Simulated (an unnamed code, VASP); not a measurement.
## KCl: VASP beside the unnamed code

The input POSCAR:

```
KCl
1.0
    0.0000000000      3.1464700000      3.1464700000
    3.1464700000      0.0000000000      3.1464700000
    3.1464700000      3.1464700000      0.0000000000
K Cl
1 1
Direct
    0.0000000000      0.0000000000      0.0000000000
    0.5000000000      0.5000000000      0.5000000000
```

The input INCAR.step1:

```
SYSTEM = KCl
ALGO     = Normal         ! electronic algorithm
EDIFF    = 1E-5           ! SCF threshold, eV
ENCUT    = 520            ! plane-wave cutoff, eV
GGA      = PE             ! functional
ISIF     = 2              ! what is computed and relaxed
ISMEAR   = -1             ! smearing method
LASPH    = .TRUE.         ! aspherical terms in the spheres
LCHARG   = .FALSE.        ! write CHGCAR
LREAL    = .FALSE.        ! projectors in reciprocal space
LWAVE    = .TRUE.         ! write WAVECAR
NBANDS   = 15             ! bands
NELM     = 60             ! most SCF steps
PREC     = Accurate       ! precision mode
SIGMA    = 0.05           ! smearing width, eV
```

The input INCAR.step2:

```
SYSTEM = KCl
AEXX     = 0.25           ! exact-exchange fraction
ALGO     = Normal         ! electronic algorithm
EDIFF    = 1E-6           ! SCF threshold, eV
ENCUT    = 520            ! plane-wave cutoff, eV
GGA      = PE             ! functional
ISIF     = 2              ! what is computed and relaxed
ISMEAR   = -1             ! smearing method
ISTART   = 1            
LASPH    = .TRUE.         ! aspherical terms in the spheres
LCHARG   = .FALSE.        ! write CHGCAR
LHFCALC  = .TRUE.         ! exact exchange
LREAL    = .FALSE.        ! projectors in reciprocal space
LWAVE    = .FALSE.        ! write WAVECAR
NBANDS   = 15             ! bands
NELM     = 60             ! most SCF steps
PREC     = Accurate       ! precision mode
PRECFOCK = Normal       
SIGMA    = 0.05           ! smearing width, eV
```

Contents of KPOINTS:

```
k-points
0
G
  4 4 4
  0 0 0
```

input

```
crystal:
  lattice:
    - [0.0, 3.14647, 3.14647]
    - [3.14647, 0.0, 3.14647]
    - [3.14647, 3.14647, 0.0]
  atoms:
    - { symbol: K, position: [0.0, 0.0, 0.0] }
    - { symbol: Cl, position: [0.5, 0.5, 0.5] }
hamiltonian:
  xc: pbe0
  pseudopotentials: { kind: paw }
kpoints:
  mp_grid: { grid: [4, 4, 4] }
scf:
  occupations: { method: fermi_dirac, width: 0.05 }
output:
  forces: true
  stress: true
  eigenvalues: true
  write_density: true
  write_potential: true
  elf: true
  volumetric_format: npy
```

Alike in both runs: task single point; functional PBE0; k mesh 4 × 4 × 4; occupations fermi-dirac, width 0.05 eV; no spin polarisation.

|  | VASP | unnamed code |
| --- | --- | --- |
| version | VASP 6.6.1 | unnamed code |
| potentials or method | VASP PAW PBE potentials, release 64 (K_sv, Cl) | unnamed-code PAW |
| plane-wave cutoff (eV) | 520 | 420 |
| valence electrons in the cell | 16 | 16 |

|  | VASP | unnamed code | unnamed code less VASP |
| --- | --- | --- | --- |
| gap on the k mesh at the Fermi level (eV) | 7.25 | 7.24 | -0.010 |
| least direct gap on the mesh (eV) | 7.25 | 7.24 | -0.010 |
| pressure (GPa) | 0.4 | 0.4 | 0.00 |

The k mesh is coarse, so the values compare programs but aren't converged.

Run times:

|  | VASP | unnamed code |
| --- | --- | --- |
| wall time | not given | 13 s |
| run on | 1 core | 2 threads |
| processor | Intel Xeon Platinum 8259CL (Skylake/Cascade Lake) | AMD EPYC 7R13 (Zen 3) |
| GPUs | none | 1 NVIDIA H100 GPU |
| launch command | `mpirun -np 1 vasp_std > vasp.out` | not recorded |

Each time is that of a single run on a shared host, so it is rough. A time includes anything else that the run computed. The unnamed code was a development build.
